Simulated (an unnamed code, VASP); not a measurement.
One calculation of ZnO, two programs

```
Zn O
1.0
     3.26011    0.00000    0.00000
    -1.63005    2.82333    0.00000
     0.00000    0.00000    5.22300
Zn O
2 2
Direct
  0.33333 0.66667 0.50000
  0.66667 0.33333 0.00000
  0.66667 0.33333 0.37901
  0.33333 0.66667 0.87901
```

Alike in both runs: task single point; functional PBE; k mesh 12 × 12 × 4; no spin polarisation.

|  | VASP | unnamed code |
| --- | --- | --- |
| version | VASP 6.6.1 | unnamed code |
| potentials or method | VASP PAW PBE potentials, release 64 (Zn, O_h), cutoff 1340 eV | plane waves, PAW |
| occupations | gaussian, width 0.01 eV | fixed |
| valence electrons in the cell | 36 | 36 |

|  | VASP | unnamed code | unnamed code less VASP |
| --- | --- | --- | --- |
| pressure (GPa) | 4.3 | 3.4 | -0.88 |
| traceless stress, the component that is largest in VASP (GPa) | 1.13 | 1.10 | -0.036 |

The unnamed code's warnings: structure snapped to symmetry.
